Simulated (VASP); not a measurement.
Here is a VASP 6.6.1 calculation.

INCAR

```
SYSTEM = SiB2
ALGO     = Normal         ! electronic algorithm
EDIFF    = 1E-6           ! SCF threshold, eV
ENCUT    = 520            ! plane-wave cutoff, eV
GGA      = PE             ! functional
ISIF     = 2              ! what is computed and relaxed
ISMEAR   = 0              ! smearing method
LASPH    = .TRUE.         ! aspherical terms in the spheres
LCHARG   = .FALSE.        ! write CHGCAR
LREAL    = .FALSE.        ! projectors in reciprocal space
LWAVE    = .FALSE.        ! write WAVECAR
NBANDS   = 19             ! bands
NELM     = 100            ! most SCF steps
PREC     = Accurate       ! precision mode
SIGMA    = 0.2            ! smearing width, eV
```

File KPOINTS:

```
k-points
0
G
  6 6 2
  0 0 0
```

Contents of POSCAR:

```
SiB2
1.0
    2.9746487628      0.0000000000      0.0000000000
   -1.4873243814      2.5761213959      0.0000000000
    0.0000000000      0.0000000000      7.4215090360
Si B
2 4
Direct
    0.3333333333      0.6666666667      0.2500000000
    0.6666666667      0.3333333333      0.7500000000
    0.3333333333      0.6666666667      0.9761933612
    0.6666666667      0.3333333333      0.0238066388
    0.6666666667      0.3333333333      0.4761933612
    0.3333333333      0.6666666667      0.5238066388
```

Potentials or basis: VASP PAW PBE potentials, release 64 (Si, B).

The run is started by

```bash
$ cat potpaw_PBE.64/Si/POTCAR potpaw_PBE.64/B/POTCAR > POTCAR
$ mpirun -np 1 vasp_std > vasp.out
```

(1) Predict the pressure.

(2) What does it give for the band gap on the k mesh?

## Answers

(1) 0.0 GPa.

(2) zero (bands 10 and 11 overlap by 4.76 eV).

Caveat: the k points lie up to 0.42 Å⁻¹ apart, too coarse for converged energies and pressures of a metal.

The PBE single point behind this (6 atoms in its input) took 16 s of wall time on one MPI rank of virtual AMD Turin. The host was shared with other jobs, which can slow a run.
